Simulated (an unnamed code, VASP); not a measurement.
# CdGaC6N6 in VASP and in the unnamed code

```
CELL_PARAMETERS angstrom
-0.01127 5.61162 5.60489
5.58387 0.01323 5.58016
5.59249 5.59580 0.00465
ATOMIC_POSITIONS crystal
Cd 0.49995 0.50007 0.50002
Ga 0.99996 0.00002 0.00002
C 0.81020 0.18805 0.19073
C 0.18813 0.80876 0.19047
C 0.18933 0.18929 0.81296
C 0.18980 0.81178 0.80951
C 0.81194 0.19126 0.80940
C 0.81064 0.81072 0.18706
N 0.70592 0.29142 0.29535
N 0.29227 0.70472 0.29421
N 0.29394 0.29278 0.70958
N 0.29418 0.70843 0.70487
N 0.70779 0.29539 0.70568
N 0.70594 0.70733 0.29013
```

Change from the starting cell: cell x1, atoms moved at random (sigma 0.05 Å) and cell strained at random (1.5 %), then relaxed without symmetry.

Alike in both runs: functional PBE; k mesh 4 × 4 × 4; occupations gaussian, width 0.2 eV; no spin polarisation.

The unnamed code relaxed the structure, and its values are those at the end. VASP's run is a single point on that final structure, the one shown.

```csv
,VASP,unnamed code
version,VASP 6.6.1,unnamed code
potentials or method,"VASP PAW PBE potentials, release 64 (Cd, Ga_d, C, N)","scalar-relativistic, plane waves, PAW"
plane-wave cutoff (eV),520,420
valence electrons in the cell,79,87
```

|  | VASP | unnamed code | unnamed code less VASP |
| --- | --- | --- | --- |
| gap on the k mesh at the Fermi level (eV) | none | none | - |
| pressure (GPa) | 0.4 | 0.0 | -0.46 |
| rms of the force components (eV/Å) | 0.226 | 0.006 | -0.2192 |

A gap of «none» marks a metal or a gap that the smearing closes. One of these differences is far larger than is usual between the two programs; its cause wasn't traced. VASP's potentials hold 79 valence electrons a cell and the unnamed code's 87, so a difference there can come from the potentials and not from the codes.

Noted on VASP's run: the standard files for N, O and F lose accuracy on very short bonds.

Cost of the runs:

- unnamed code: 214 s of wall time on 1 thread of an Intel Xeon 6975P-C (Granite Rapids), started by `dft run input.yaml --threads 1 --pin off --max-ram 2560MiB --backend cpu --events-out ev --progress --plain --runs-dir out`.

Each run was timed once on a shared host, so it is rough. The unnamed code's time covers its whole relaxation, of 6 steps. The unnamed code was a development build. These times show the scale of the cost.
